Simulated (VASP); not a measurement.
# Sc (Fd-3m) in VASP: notebook

Runs on Sc. Level: PBE. Tasks: single point.

All numbers are computed with VASP 6.6.1; they aren't measurements. Logs are shortened: lines on timing, memory, paths and dates and some standing lists are left out, and cuts for length are marked.

### 1 The cell of the first run

It takes space group Fd-3m (No. 227, cubic). Conventional cell: a = 6.355 Å, b = 6.355 Å, c = 6.355 Å, α = 90.00°, β = 90.00°, γ = 90.00°. Sc (site symmetry -43m) has 4 Sc at 2.75 Å within 3.6 Å.

This isn't the form of Sc at room conditions, which is hcp.

### 2 Single point, PBE (32.08 Å³/atom)

INCAR reads:

```
PREC = Accurate ; ENCUT = 520
EDIFF = 1E-6 ; ISMEAR = -1
SIGMA = 0.08 ; LREAL = False
LASPH = True ; NELM = 60
ALGO = Normal ; ISIF = 2
LWAVE = False ; LCHARG = False
GGA = PE ; NBANDS = 18
```

KPOINTS reads:

```
regular mesh
0
Gamma
  12 12 12
```

POSCAR reads:

```
Sc
1.0
    0.0000000000      3.1774730240      3.1774730240
    3.1774730240      0.0000000000      3.1774730240
    3.1774730240      3.1774730240      0.0000000000
Sc
2
Direct
   -0.1250000000     -0.1250000000     -0.1250000000
    0.1250000000      0.1250000000      0.1250000000
```

Potentials or basis: VASP PAW PBE potentials, release 64 (Sc_sv).

Run with:

```
$ cat potpaw_PBE.64/Sc_sv/POTCAR > POTCAR
$ mpirun -np 1 vasp_std > vasp.out
```

OUTCAR:

```text
PREC = Accurate
   ENCUT = 520
   EDIFF = 1E-6
   ISMEAR = -1
   LREAL = False
   LASPH = True
   NELM = 60
   ISIF = 2
   GGA = PE

 ion  position               nearest neighbor table
   1  0.875  0.875  0.875-   2 2.75   2 2.75   2 2.75   2 2.75
   2  0.125  0.125  0.125-   1 2.75   1 2.75   1 2.75   1 2.75

  LATTYP: Found a face centered cubic cell.
 ALAT       =     6.3549460480

  Lattice vectors:

 A1 = (   0.0000000000,   3.1774730240,   3.1774730240)
 A2 = (   3.1774730240,   0.0000000000,   3.1774730240)
 A3 = (   3.1774730240,   3.1774730240,   0.0000000000)

Analysis of symmetry for initial positions (statically):
=====================================================================
 Subroutine PRICEL returns:
 Original cell was already a primitive cell.

 Routine SETGRP: Setting up the symmetry group for a
 face centered cubic supercell.

 Subroutine GETGRP returns: Found 48 space group operations
 (whereof 12 operations were pure point group operations)
 out of a pool of 48 trial point group operations.

The static configuration has the point symmetry D_3d.
 The point group associated with its full space group is O_h .

Analysis of symmetry for dynamics (positions and initial velocities):
=====================================================================
 Subroutine PRICEL returns:
 Original cell was already a primitive cell.

 Routine SETGRP: Setting up the symmetry group for a
 face centered cubic supercell.

 Subroutine GETGRP returns: Found 48 space group operations
 (whereof 12 operations were pure point group operations)
 out of a pool of 48 trial point group operations.

The dynamic configuration has the point symmetry D_3d.
 The point group associated with its full space group is O_h .

 Subroutine INISYM returns: Found 48 space group operations
 (whereof 12 operations are pure point group operations),
 and found     1 'primitive' translations

----------------------------------------------------------------------------------------

                                     Primitive cell

  volume of cell :      64.1617

  direct lattice vectors                    reciprocal lattice vectors
     0.000000000  3.177473024  3.177473024    -0.157357748  0.157357748  0.157357748
     3.177473024  0.000000000  3.177473024     0.157357748 -0.157357748  0.157357748
     3.177473024  3.177473024  0.000000000     0.157357748  0.157357748 -0.157357748

  length of vectors
     4.493625445  4.493625445  4.493625445     0.272551615  0.272551615  0.272551615

  position of ions in fractional coordinates (direct lattice)
     0.875000000  0.875000000  0.875000000
     0.125000000  0.125000000  0.125000000

  ion indices of the primitive-cell ions
   primitive index   ion index
                 1           1
                 2           2

----------------------------------------------------------------------------------------

 KPOINTS: regular mesh

Automatic generation of k-mesh.
 Grid dimensions read from file:
 generate k-points for:   12   12   12

 Generating k-lattice:

  Cartesian coordinates                     Fractional coordinates (reciprocal lattice)
    -0.013113146  0.013113146  0.013113146     0.083333333  0.000000000  0.000000000
     0.013113146 -0.013113146  0.013113146     0.000000000  0.083333333  0.000000000
     0.013113146  0.013113146 -0.013113146     0.000000000  0.000000000  0.083333333

  Length of vectors
     0.022712635  0.022712635  0.022712635

  Shift w.r.t. Gamma in fractional coordinates (k-lattice)
     0.000000000  0.000000000  0.000000000

 Subroutine IBZKPT returns following result:
 ===========================================

 Found     72 irreducible k-points:

 Following reciprocal coordinates:
            Coordinates               Weight
  0.000000  0.000000  0.000000      1.000000
  0.083333  0.000000  0.000000      8.000000
  0.166667  0.000000  0.000000      8.000000
  0.250000  0.000000  0.000000      8.000000
  0.333333  0.000000  0.000000      8.000000
  0.416667  0.000000  0.000000      8.000000
[... 16 lines left out ...]
  0.500000  0.166667  0.000000     24.000000
 -0.416667  0.166667  0.000000     24.000000
 [... further k-points ...]
   k-points           NKPTS =     72   k-points in BZ     NKDIM =     72   number of bands    NBANDS=     18
   number of dos      NEDOS =    301   number of ions     NIONS =      2
   total plane-waves  NPLWV =  46656
   dimension x,y,z NGX =    36 NGY =   36 NGZ =   36
   dimension x,y,z NGXF=    72 NGYF=   72 NGZF=   72
   ions per type =               2
   NGX,Y,Z   is equivalent  to a cutoff of  13.32, 13.32, 13.32 a.u.
   NGXF,Y,Z  is equivalent  to a cutoff of  26.64, 26.64, 26.64 a.u.
 SYSTEM =  unknown system
   PREC   = accura    normal or accurate (medium, high low for compatibility)
   ISTART =      0    job   : 0-new  1-cont  2-samecut
   ICHARG =      2    charge: 1-file 2-atom 10-const
   ISPIN  =      1    spin polarized calculation?
   LNONCOLLINEAR =      F non collinear calculations
   LSORBIT =      F    spin-orbit coupling
   LASPH  =      T    aspherical Exc in radial PAW
   ENCUT  =  520.0 eV  38.22 Ry    6.18 a.u.   8.36  8.36  8.36*2*pi/ulx,y,z
   NELM   =     60;   NELMIN=  2; NELMDL= -5     # of ELM steps
   EDIFF  = 0.1E-05   stopping-criterion for ELM
   LREAL  =      F    real-space projection
   EDIFFG = 0.1E-04   stopping-criterion for IOM
   NSW    =      0    number of steps for IOM
   IBRION =     -1    ionic relax: 0-MD 1-quasi-New 2-CG
   NFREE  =      0    steps in history (QN), initial steepest desc. (CG)
   ISIF   =      2    stress and relaxation
   ISYM   =      2    0-nonsym 1-usesym 2-fastsym
   POTIM  = 0.5000    time-step for ionic-motion
   TEBEG  =    0.0;   TEEND  =   0.0 temperature during run
   PSTRESS=    0.0 pullay stress
   NELECT =      22.0000    total number of electrons
   NUPDOWN=      -1.0000    fix difference up-down
   EMIN   =  10.00;   EMAX   =-10.00  energy-range for DOS
   EFERMI =   0.00;   METHOD = LEGACY
   ISMEAR =    -1;   SIGMA  =   0.08  broadening in eV -4-tet -1-fermi 0-gaus
   EFERMI_NEDOS =   21; number of points for ismear=-14 and -15
   IALGO  =     38    algorithm
   IMIX   =      4    mixing-type and parameters
     AMIX     =   0.40;   BMIX     =  1.00
     AMIX_MAG =   1.60;   BMIX_MAG =  1.00
  volume/ion in A,a.u.               =      32.08       216.49
  Fermi-wavevector in a.u.,A,eV,Ry     =   1.145840  2.165323 17.863750  1.312949
  Thomas-Fermi vector in A             =   2.282526
   LORBIT       =      0    0 simple, 1 ext, 2 COOP (PROOUT), +10 PAW based schemes
   GGA     = PE    functional components
   LHFCALC =     F    Hartree Fock is set to
   AEXX    =    0.0000 exact exchange contribution
   IVDW    =     0    specifies the selected vdW correction
   LEPSILON=     F    determine dielectric tensor
   LRPA    =     F    only Hartree local field effects (RPA)
 non-spin polarized calculation
  energy-cutoff  :      520.00
  volume of cell :       64.16
 maximum number of plane-waves:      1759
 NGX is ok and might be reduce to    36

 number of electron      22.0000002 magnetization

 Free energy of the ion-electron system (eV)
  ---------------------------------------------------
  ext. energy  EPLUGINS =         0.00000000
  ---------------------------------------------------
  free energy    TOTEN  =        -8.56032876 eV

  energy without entropy =       -8.45888703  energy(sigma->0) =       -8.50960790

 E-fermi :   2.0862     XC(G=0):  -8.6606

 val. band max:        2.0813700736   @ k =   0.2500   0.0833   0.0000
 cond. band min:       2.0922205231   @ k =   0.3333   0.0833   0.0000
 fundamental gap:      0.0108504495
 Fermi energy:         2.0862315796

 k-point     1 :       0.0000    0.0000    0.0000
  band No.  band energies     occupation
      1     -47.7816      2.00000
      2     -47.5068      2.00000
      3     -26.5727      2.00000
      4     -26.5727      2.00000
      5     -26.5727      2.00000
      6     -26.1023      2.00000
[... 10 lines left out ...]
     17       3.7878      0.00000
     18       5.7705      0.00000

 k-point     2 :       0.0833    0.0000    0.0000
  band No.  band energies     occupation
      1     -47.7782      2.00000
      2     -47.5104      2.00000
      3     -26.5768      2.00000
      4     -26.5768      2.00000
      5     -26.5726      2.00000
      6     -26.1032      2.00000
[... 10 lines left out ...]
     17       3.7797      0.00000
     18       5.7638      0.00000

 k-point     3 :       0.1667    0.0000    0.0000
  band No.  band energies     occupation
      1     -47.7682      2.00000
      2     -47.5205      2.00000
      3     -26.5876      2.00000
      4     -26.5876      2.00000
      5     -26.5724      2.00000
      6     -26.1056      2.00000
[... 10 lines left out ...]
     17       3.7848      0.00000
     18       5.7388      0.00000

 k-point     4 :       0.2500    0.0000    0.0000
  band No.  band energies     occupation
      1     -47.7531      2.00000
      2     -47.5359      2.00000
      3     -26.6017      2.00000
      4     -26.6017      2.00000
      5     -26.5723      2.00000
      6     -26.1086      2.00000
[... 10 lines left out ...]
     17       3.8783      0.00000
     18       5.6831      0.00000

 k-point     5 :       0.3333    0.0000    0.0000
  band No.  band energies     occupation
      1     -47.7354      2.00000
      2     -47.5538      2.00000
      3     -26.6150      2.00000
      4     -26.6150      2.00000
      5     -26.5726      2.00000
      6     -26.1112      2.00000
[... 10 lines left out ...]
     17       4.0928      0.00000
     18       5.5837      0.00000

 k-point     6 :       0.4167    0.0000    0.0000
  band No.  band energies     occupation
      1     -47.7199      2.00000
      2     -47.5695      2.00000
      3     -26.6244      2.00000
      4     -26.6244      2.00000
      5     -26.5731      2.00000
      6     -26.1128      2.00000
[... 10 lines left out ...]
     17       4.3456      0.00000
     18       5.4507      0.00000

 k-point     7 :       0.5000    0.0000    0.0000
  band No.  band energies     occupation
      1     -47.7134      2.00000
      2     -47.5761      2.00000
      3     -26.6277      2.00000
      4     -26.6277      2.00000
      5     -26.5733      2.00000
      6     -26.1134      2.00000
[... 10 lines left out ...]
     17       4.4724      0.00000
     18       5.3728      0.00000

 k-point     8 :       0.0833    0.0833    0.0000
  band No.  band energies     occupation
      1     -47.7770      2.00000
      2     -47.5116      2.00000
      3     -26.5817      2.00000
      4     -26.5817      2.00000
      5     -26.5651      2.00000
      6     -26.1110      2.00000
[... 10 lines left out ...]
     17       3.7970      0.00000
     18       5.7159      0.00000
[... 229 lines left out ...]
     17       3.8479      0.00000
     18       5.5035      0.00000

 k-point    20 :       0.2500    0.1667    0.0000
  band No.  band energies     occupation
      1     -47.7516      2.00000
      2     -47.5374      2.00000
      3     -26.6199      2.00000
      4     -26.6190      2.00000
      5     -26.5290      2.00000
      6     -26.1515      2.00000
[... 10 lines left out ...]
     17       3.9379      0.00000
     18       5.3696      0.00000

 k-point    21 :       0.3333    0.1667    0.0000
  band No.  band energies     occupation
      1     -47.7355      2.00000
      2     -47.5537      2.00000
      3     -26.6373      2.00000
      4     -26.6320      2.00000
      5     -26.5173      2.00000
      6     -26.1646      2.00000
[... 10 lines left out ...]
     17       4.1478      0.00000
     18       5.2349      0.00000

 k-point    22 :       0.4167    0.1667    0.0000
  band No.  band energies     occupation
      1     -47.7178      2.00000
      2     -47.5716      2.00000
      3     -26.6540      2.00000
      4     -26.6405      2.00000
      5     -26.5081      2.00000
      6     -26.1745      2.00000
[... 10 lines left out ...]
     17       4.3752      0.00000
     18       5.1651      0.00000

 k-point    23 :       0.5000    0.1667    0.0000
  band No.  band energies     occupation
      1     -47.7042      2.00000
      2     -47.5853      2.00000
      3     -26.6661      2.00000
      4     -26.6427      2.00000
      5     -26.5038      2.00000
      6     -26.1790      2.00000
[... 10 lines left out ...]
     17       4.3584      0.00000
     18       5.3342      0.00000

 k-point    24 :      -0.4167    0.1667    0.0000
  band No.  band energies     occupation
      1     -47.7023      2.00000
      2     -47.5873      2.00000
      3     -26.6706      2.00000
      4     -26.6381      2.00000
      5     -26.5063      2.00000
      6     -26.1762      2.00000
[... 10 lines left out ...]
     17       4.3818      0.00000
     18       5.2056      0.00000

 [... further k-points ...]

------------------------ aborting loop because EDIFF is reached ----------------------------------------

  FORCE on cell =-STRESS in cart. coord.  units (eV):
  Direction    XX          YY          ZZ          XY          YZ          ZX
  --------------------------------------------------------------------------------------
  -------------------------------------------------------------------------------------
  Total        0.3653465      0.3653465      0.3653465      0.0000000     -0.0000000      0.0000000
  in kB        9.1230461      9.1230461      9.1230461      0.0000000     -0.0000000      0.0000000
  external PRESSURE =       9.1230461 kB  Pullay stress =       0.0000000 kB

 VOLUME and BASIS-vectors are now :
 -----------------------------------------------------------------------------
  energy-cutoff  :      520.00
  volume of cell :       64.16
      direct lattice vectors                 reciprocal lattice vectors
     0.000000000  3.177473024  3.177473024    -0.157357748  0.157357748  0.157357748
     3.177473024  0.000000000  3.177473024     0.157357748 -0.157357748  0.157357748
     3.177473024  3.177473024  0.000000000     0.157357748  0.157357748 -0.157357748

 POSITION                                       TOTAL-FORCE (eV/Angst)
 -----------------------------------------------------------------------------------
      5.56058      5.56058      5.56058        -0.000000     -0.000000     -0.000000
      0.79437      0.79437      0.79437         0.000000      0.000000      0.000000
 -----------------------------------------------------------------------------------
    total drift:                                0.000000      0.000000      0.000000

  FREE ENERGIE OF THE ION-ELECTRON SYSTEM (eV)
  ---------------------------------------------------
  free  energy   TOTEN  =        -8.5603287613 eV

  energy  without entropy=       -8.4588870293  energy(sigma->0) =       -8.50960790
```

It took 2.5 min on 1 thread of Oxide Virtual Turin-like, shared host; peak memory 0.2 GiB.

What came out:

| Quantity | Value |
| --- | --- |
| Free energy | -8.5603 eV |
| Pressure | 0.9 GPa |
| Band gap on the k mesh | zero (bands 11 and 12 overlap by 0.65 eV) |

### 3 Single point, PBE

This run uses another cell than the first one, of 34.87 Å³/atom.

INCAR reads:

```
PREC = Accurate ; ENCUT = 520
EDIFF = 1E-7 ; ISMEAR = -1
SIGMA = 0.08 ; LREAL = False
LASPH = True ; NELM = 100
ALGO = Normal ; ISIF = 2
LWAVE = False ; LCHARG = False
GGA = PE ; NBANDS = 18
```

KPOINTS is that of step 2.

POSCAR reads:

```
Sc
1.0
    0.0000000000      3.2670260426      3.2670260426
    3.2670260426      0.0000000000      3.2670260426
    3.2670260426      3.2670260426      0.0000000000
Sc
2
Direct
   -0.1250000000     -0.1250000000     -0.1250000000
    0.1250000000      0.1250000000      0.1250000000
```

Potentials or basis: VASP PAW PBE potentials, release 64 (Sc_sv).

Run with:

```
$ cat potpaw_PBE.64/Sc_sv/POTCAR > POTCAR
$ mpirun -np 1 vasp_std > vasp.out
```

Wall time 2.6 min (1 thread of Oxide Virtual Turin-like, shared host); peak memory 0.21 GiB.

The run converged. Its results:

```yaml
Free_energy: -8.5766 eV
Pressure: 0.0 GPa
Band_gap_on_the_k_mesh: zero (bands 11 and 12 overlap by 0.69 eV)
```

Levels at points of the mesh, in eV from the Fermi level:
```tsv
k point	band 8	band 9	band 10	band 11	band 12	band 13	band 14	band 15
(0.00, 0.00, 0.00)	-28.35	-4.04	0.04	0.04	0.22	0.22	0.22	1.58
(0.50, 0.00, 0.00)	-28.31	-1.86	-0.95	0.00	0.00	0.35	0.35	0.40
(0.50, 0.50, 0.00)	-28.26	-0.99	-0.99	-0.25	-0.25	0.46	0.46	1.65
```
